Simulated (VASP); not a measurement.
Wanted: the native input for a VASP 6.6.1 run.

```
Task                   : relaxation of cell and atoms
Functional             : PBE
Potentials or basis    : VASP PAW PBE potentials, release 64 (Zr_sv, Pd, Se)
Cutoff                 : 600 eV
k mesh                 : 3 × 3 × 4
Occupations            : gaussian, width 0.1 eV
Spin                   : no spin polarisation
Dipole correction      : no
Further INCAR settings : ALGO = Normal; EDIFF = 1e-07; IBRION = 2; EDIFFG = -0.04; NSW = 90; ISIF = 3
```

The structure of ZrPdSe4 lies in POSCAR:

```
ZrPdSe4
1.0
    6.0813303200      0.0000000000      0.0000000000
   -3.0406651600      5.2665865400      0.0000000000
    0.0000000000      0.0000000000      4.7168312200
Zr Pd Se
1 1 4
Direct
    0.3333333300      0.6666666700      0.0000000000
    0.0000000000      0.0000000000      0.0000000000
    0.6666666700      0.3333333300      0.0000000000
    0.5030135000      0.0060270000      0.5000000000
    0.9939730000      0.4969865000      0.5000000000
    0.5030135000      0.4969865000      0.5000000000
```

The cell was generated, and may not be a known phase.

One way to write it, as run:

INCAR

```
SYSTEM = ZrPdSe4
PREC = Accurate
ENCUT = 600
EDIFF = 1E-7
ISMEAR = 0
SIGMA = 0.1
LREAL = .False.
LASPH = .True.
NELM = 60
ALGO = Normal
ISIF = 3
LWAVE = .False.
LCHARG = .False.
GGA = PE
IBRION = 2
NSW = 90
EDIFFG = -0.04
```

KPOINTS

```
regular mesh
0
Gamma
  3 3 4
  0 0 0
```

Potentials or basis: VASP PAW PBE potentials, release 64 (Zr_sv, Pd, Se).

Launch:

```console
$ cat potpaw_PBE.64/Zr_sv/POTCAR potpaw_PBE.64/Pd/POTCAR potpaw_PBE.64/Se/POTCAR > POTCAR
$ mpirun -np 1 vasp_std > vasp.out
```

Results of the run:

```yaml
Relaxed_volume: 22.00 Å³/atom
Relaxed_cell: a = 5.569 Å, b = 5.569 Å, c = 4.916 Å, α = 90.00°, β = 90.00°, γ = 120.00°
Space_group_after_relaxing_to_0.1_Å: P-6m2 (No. 187)
Energy_gained_by_relaxing: 160.8 meV/atom
Ionic_steps: 11
Pressure_after_relaxing: 0.0 GPa
Largest_force_after_relaxing: 0.009 eV/Å
Band_gap_on_the_k_mesh: zero (bands 23 and 24 overlap by 0.28 eV)
```

Caveat: the k points lie up to 0.43 Å⁻¹ apart in the final cell.

Wall time 5.7 min on 1 thread of Intel(R) Xeon(R) 6975P-C (Granite Rapids), with other jobs on the host, peak memory 0.34 GiB.
